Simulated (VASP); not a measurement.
# LaCu2 (P6/mmm) in VASP: single point with LDA

Aim: the single point of LaCu2 with LDA.

Program: VASP 6.6.1. These are calculated values, not measurements. Logs are shortened: lines on timing, memory, paths and dates and some standing lists are left out, and cuts for length are marked.

**1. The cell of the first run**

The structure is hexagonal, space group P6/mmm (No. 191). The conventional cell has a = 4.345 Å, b = 4.345 Å, c = 3.819 Å, α = 90.00°, β = 90.00°, γ = 120.00°. Within 4.1 Å of La (site symmetry 6/mmm) lie 12 Cu at 3.15 Å and 2 La at 3.82 Å. Within 3.3 Å of Cu (site symmetry -6m2) lie 3 Cu at 2.51 Å and 6 La at 3.15 Å.

**2. Single point, LDA**

Contents of INCAR:

```
SYSTEM = LaCu2
PREC = Accurate
ENCUT = 600
EDIFF = 1E-6
ISMEAR = 0
SIGMA = 0.05
LREAL = .FALSE.
LASPH = .TRUE.
NELM = 200
ALGO = Normal
ISIF = 2
LWAVE = .FALSE.
LCHARG = .FALSE.
GGA = CA
NBANDS = 24
GGA_COMPAT = .FALSE.
LMAXMIX = 6
```

Contents of KPOINTS:

```
regular mesh
0
G
  12 12 10
  0 0 0
```

Contents of POSCAR:

```
LaCu2
1.0
    4.3450000000      0.0000000000      0.0000000000
   -2.1725000000      3.7628803800      0.0000000000
    0.0000000000      0.0000000000      3.8190000000
La Cu
1 2
Direct
    0.0000000000      0.0000000000      0.0000000000
    0.3333333300      0.6666666700      0.5000000000
    0.6666666700      0.3333333300      0.5000000000
```

Potentials or basis: VASP PAW LDA potentials, release 64 (La, Cu).

The run is started by

```sh
$ cat potpaw_LDA.64/La/POTCAR potpaw_LDA.64/Cu/POTCAR > POTCAR
$ mpirun -np 1 vasp_std > vasp.out
```

OUTCAR:

```text
SYSTEM = LaCu2
   PREC = Accurate
   ENCUT = 600
   EDIFF = 1E-6
   ISMEAR = 0
   LREAL = .FALSE.
   LASPH = .TRUE.
   NELM = 200
   ISIF = 2
   GGA = CA

 ion  position               nearest neighbor table
   1  0.000  0.000  0.000-   2 3.15   3 3.15   2 3.15   3 3.15   3 3.15   3 3.15   2 3.15   2 3.15
                             3 3.15   3 3.15   2 3.15   2 3.15
   2  0.333  0.667  0.500-   3 2.51   3 2.51   3 2.51   1 3.15   1 3.15   1 3.15   1 3.15   1 3.15
                             1 3.15
   3  0.667  0.333  0.500-   2 2.51   2 2.51   2 2.51   1 3.15   1 3.15   1 3.15   1 3.15   1 3.15
                             1 3.15

  LATTYP: Found a hexagonal cell.
 ALAT       =     4.3450000000
 C/A-ratio  =     0.8789413119

  Lattice vectors:

 A1 = (   4.3450000000,   0.0000000000,   0.0000000000)
 A2 = (  -2.1725000000,   3.7628803800,   0.0000000000)
 A3 = (   0.0000000000,   0.0000000000,   3.8190000000)

Analysis of symmetry for initial positions (statically):
=====================================================================
 Subroutine PRICEL returns:
 Original cell was already a primitive cell.

 Routine SETGRP: Setting up the symmetry group for a
 hexagonal supercell.

 Subroutine GETGRP returns: Found 24 space group operations
 (whereof 24 operations were pure point group operations)
 out of a pool of 24 trial point group operations.

The static configuration has the point symmetry D_6h.

Analysis of symmetry for dynamics (positions and initial velocities):
=====================================================================
 Subroutine PRICEL returns:
 Original cell was already a primitive cell.

 Routine SETGRP: Setting up the symmetry group for a
 hexagonal supercell.

 Subroutine GETGRP returns: Found 24 space group operations
 (whereof 24 operations were pure point group operations)
 out of a pool of 24 trial point group operations.

The dynamic configuration has the point symmetry D_6h.

 Subroutine INISYM returns: Found 24 space group operations
 (whereof 24 operations are pure point group operations),
 and found     1 'primitive' translations

----------------------------------------------------------------------------------------

                                     Primitive cell

  volume of cell :      62.4396

  direct lattice vectors                    reciprocal lattice vectors
     4.345000000  0.000000000  0.000000000     0.230149597  0.132876932  0.000000000
    -2.172500000  3.762880380  0.000000000     0.000000000  0.265753864  0.000000000
     0.000000000  0.000000000  3.819000000     0.000000000  0.000000000  0.261848651

  length of vectors
     4.345000000  4.345000000  3.819000000     0.265753864  0.265753864  0.261848651

  position of ions in fractional coordinates (direct lattice)
     0.000000000  0.000000000  0.000000000
     0.333333330  0.666666670  0.500000000
     0.666666670  0.333333330  0.500000000

  ion indices of the primitive-cell ions
   primitive index   ion index
                 1           1
                 2           2
                 3           3

----------------------------------------------------------------------------------------

 KPOINTS: regular mesh

Automatic generation of k-mesh.
 Grid dimensions read from file:
 generate k-points for:   12   12   10

 Generating k-lattice:

  Cartesian coordinates                     Fractional coordinates (reciprocal lattice)
     0.019179133  0.011073078  0.000000000     0.083333333 -0.000000000  0.000000000
     0.000000000  0.022146155  0.000000000     0.000000000  0.083333333  0.000000000
     0.000000000  0.000000000  0.026184865     0.000000000  0.000000000  0.100000000

  Length of vectors
     0.022146155  0.022146155  0.026184865

  Shift w.r.t. Gamma in fractional coordinates (k-lattice)
     0.000000000  0.000000000  0.000000000

 Subroutine IBZKPT returns following result:
 ===========================================

 Found    114 irreducible k-points:

 Following reciprocal coordinates:
            Coordinates               Weight
  0.000000  0.000000  0.000000      1.000000
  0.083333  0.000000  0.000000      6.000000
  0.166667 -0.000000  0.000000      6.000000
  0.250000 -0.000000  0.000000      6.000000
  0.333333 -0.000000  0.000000      6.000000
  0.416667 -0.000000  0.000000      6.000000
[... 16 lines left out ...]
  0.250000 -0.000000  0.100000     12.000000
  0.333333 -0.000000  0.100000     12.000000
 [... further k-points ...]
   k-points           NKPTS =    114   k-points in BZ     NKDIM =    114   number of bands    NBANDS=     24
   number of dos      NEDOS =    301   number of ions     NIONS =      3
   total plane-waves  NPLWV =  41472
   dimension x,y,z NGX =    36 NGY =   36 NGZ =   32
   dimension x,y,z NGXF=    72 NGYF=   72 NGZF=   64
   ions per type =               1   2
   NGX,Y,Z   is equivalent  to a cutoff of  13.77, 13.77, 13.93 a.u.
   NGXF,Y,Z  is equivalent  to a cutoff of  27.55, 27.55, 27.86 a.u.
 SYSTEM =  LaCu2
   PREC   = accura    normal or accurate (medium, high low for compatibility)
   ISTART =      0    job   : 0-new  1-cont  2-samecut
   ICHARG =      2    charge: 1-file 2-atom 10-const
   ISPIN  =      1    spin polarized calculation?
   LNONCOLLINEAR =      F non collinear calculations
   LSORBIT =      F    spin-orbit coupling
   LASPH  =      T    aspherical Exc in radial PAW
   ENCUT  =  600.0 eV  44.10 Ry    6.64 a.u.   8.68  8.68  7.63*2*pi/ulx,y,z
   NELM   =    200;   NELMIN=  2; NELMDL= -5     # of ELM steps
   EDIFF  = 0.1E-05   stopping-criterion for ELM
   LREAL  =      F    real-space projection
   EDIFFG = 0.1E-04   stopping-criterion for IOM
   NSW    =      0    number of steps for IOM
   IBRION =     -1    ionic relax: 0-MD 1-quasi-New 2-CG
   NFREE  =      0    steps in history (QN), initial steepest desc. (CG)
   ISIF   =      2    stress and relaxation
   ISYM   =      2    0-nonsym 1-usesym 2-fastsym
   POTIM  = 0.5000    time-step for ionic-motion
   TEBEG  =    0.0;   TEEND  =   0.0 temperature during run
   PSTRESS=    0.0 pullay stress
   NELECT =      33.0000    total number of electrons
   NUPDOWN=      -1.0000    fix difference up-down
   EMIN   =  10.00;   EMAX   =-10.00  energy-range for DOS
   EFERMI =   0.00;   METHOD = LEGACY
   ISMEAR =     0;   SIGMA  =   0.05  broadening in eV -4-tet -1-fermi 0-gaus
   EFERMI_NEDOS =   21; number of points for ismear=-14 and -15
   IALGO  =     38    algorithm
   IMIX   =      4    mixing-type and parameters
     AMIX     =   0.40;   BMIX     =  1.00
     AMIX_MAG =   1.60;   BMIX_MAG =  1.00
  volume/ion in A,a.u.               =      20.81       140.45
  Fermi-wavevector in a.u.,A,eV,Ry     =   1.323608  2.501257 23.836581  1.751939
  Thomas-Fermi vector in A             =   2.453204
   LORBIT       =      0    0 simple, 1 ext, 2 COOP (PROOUT), +10 PAW based schemes
   GGA     = CA    functional components
   LHFCALC =     F    Hartree Fock is set to
   AEXX    =    0.0000 exact exchange contribution
   IVDW    =     0    specifies the selected vdW correction
   LEPSILON=     F    determine dielectric tensor
   LRPA    =     F    only Hartree local field effects (RPA)
 non-spin polarized calculation
 Gauss-broadening in eV      SIGMA  =   0.05
  energy-cutoff  :      600.00
  volume of cell :       62.44
 maximum number of plane-waves:      2108
 NGX is ok and might be reduce to    36

 number of electron      32.9999996 magnetization

 Free energy of the ion-electron system (eV)
  ---------------------------------------------------
  ext. energy  EPLUGINS =         0.00000000
  ---------------------------------------------------
  free energy    TOTEN  =       -15.35388052 eV

  energy without entropy =      -15.35115022  energy(sigma->0) =      -15.35251537

 E-fermi :   7.2611     XC(G=0): -10.9664

 val. band max:        7.2494066550   @ k =   0.2500   0.2500   0.4000
 cond. band min:       7.2679975810   @ k =   0.3333   0.2500   0.3000
 fundamental gap:      0.0185909259
 Fermi energy:         7.2610954292

 k-point     1 :       0.0000    0.0000    0.0000
  band No.  band energies     occupation
      1     -25.2940      2.00000
      2      -8.9284      2.00000
      3      -8.9284      2.00000
      4      -8.7771      2.00000
      5       0.8962      2.00000
      6       3.3748      2.00000
[... 16 lines left out ...]
     23       9.2932      0.00000
     24       9.2933      0.00000

 k-point     2 :       0.0833    0.0000    0.0000
  band No.  band energies     occupation
      1     -25.2923      2.00000
      2      -8.9553      2.00000
      3      -8.9336      2.00000
      4      -8.7750      2.00000
      5       1.0030      2.00000
      6       3.4092      2.00000
[... 16 lines left out ...]
     23       9.2829      0.00000
     24       9.2975      0.00000

 k-point     3 :       0.1667   -0.0000    0.0000
  band No.  band energies     occupation
      1     -25.2877      2.00000
      2      -9.0276      2.00000
      3      -8.9480      2.00000
      4      -8.7693      2.00000
      5       1.3099      2.00000
      6       3.5024      2.00000
[... 16 lines left out ...]
     23       9.2538      0.00000
     24       9.2972      0.00000
[... 514 lines left out ...]
 k-point    23 :       0.2500   -0.0000    0.1000
  band No.  band energies     occupation
      1     -25.2761      2.00000
      2      -9.1131      2.00000
      3      -8.9599      2.00000
      4      -8.8363      2.00000
      5       1.8813      2.00000
      6       3.5473      2.00000
[... 16 lines left out ...]
     23       9.2394      0.00000
     24       9.2874      0.00000

 k-point    24 :       0.3333   -0.0000    0.1000
  band No.  band energies     occupation
      1     -25.2699      2.00000
      2      -9.2040      2.00000
      3      -8.9794      2.00000
      4      -8.8265      2.00000
      5       2.4047      2.00000
      6       3.3957      2.00000
[... 16 lines left out ...]
     23       9.2439      0.00000
     24       9.2918      0.00000

 [... further k-points ...]

------------------------ aborting loop because EDIFF is reached ----------------------------------------

  FORCE on cell =-STRESS in cart. coord.  units (eV):
  Direction    XX          YY          ZZ          XY          YZ          ZX
  --------------------------------------------------------------------------------------
  -------------------------------------------------------------------------------------
  Total       -2.5528067     -2.5528067     -1.9861337     -0.0000000     -0.0000000      0.0000000
  in kB      -65.5041280    -65.5041280    -50.9634967     -0.0000000     -0.0000000      0.0000000
  external PRESSURE =     -60.6572509 kB  Pullay stress =       0.0000000 kB

 VOLUME and BASIS-vectors are now :
 -----------------------------------------------------------------------------
  energy-cutoff  :      600.00
  volume of cell :       62.44
      direct lattice vectors                 reciprocal lattice vectors
     4.345000000  0.000000000  0.000000000     0.230149597  0.132876932  0.000000000
    -2.172500000  3.762880380  0.000000000     0.000000000  0.265753864  0.000000000
     0.000000000  0.000000000  3.819000000     0.000000000  0.000000000  0.261848651

 POSITION                                       TOTAL-FORCE (eV/Angst)
 -----------------------------------------------------------------------------------
      0.00000      0.00000      0.00000         0.000000     -0.000000      0.000000
     -0.00000      2.50859      1.90950         0.000000      0.000000      0.000000
      2.17250      1.25429      1.90950        -0.000000     -0.000000     -0.000000
 -----------------------------------------------------------------------------------
    total drift:                               -0.000000      0.000000      0.000000

  FREE ENERGIE OF THE ION-ELECTRON SYSTEM (eV)
  ---------------------------------------------------
  free  energy   TOTEN  =       -15.3538805179 eV

  energy  without entropy=      -15.3511502228  energy(sigma->0) =      -15.35251537
```

It took 5.2 min on 1 thread of Intel Xeon 8481C, shared host; peak memory 0.35 GiB.

What came out:

- Free energy: -15.3539 eV
- Pressure: -6.1 GPa
- Band gap on the k mesh: zero (an odd number of electrons rules out a gap without spin polarisation)

Stress tensor (GPa, compression positive):
```
-6.55  0.00  0.00
 0.00 -6.55  0.00
 0.00  0.00 -5.10
```

Levels at points of the mesh, in eV from the Fermi level:
```
           k point  band 12  band 13  band 14  band 15  band 16  band 17  band 18  band 19  band 20  band 21
(0.00, 0.00, 0.00)    -3.07    -2.86    -2.72    -2.72     0.20     0.20     0.50     1.49     1.64     1.84
(0.50, 0.00, 0.00)    -3.05    -2.88    -2.53    -2.42    -1.73     0.56     1.06     1.59     1.76     1.80
(0.00, 0.00, 0.50)    -2.57    -2.57    -2.56    -2.55    -2.52     1.41     1.41     1.49     1.79     2.04
(0.50, 0.00, 0.50)    -2.68    -2.60    -2.39    -2.05    -0.90    -0.67    -0.56     1.06     1.78     1.86
```

Caveat: the cell stands under tension; spin-orbit coupling is left out, which moves the levels of the heavy elements.
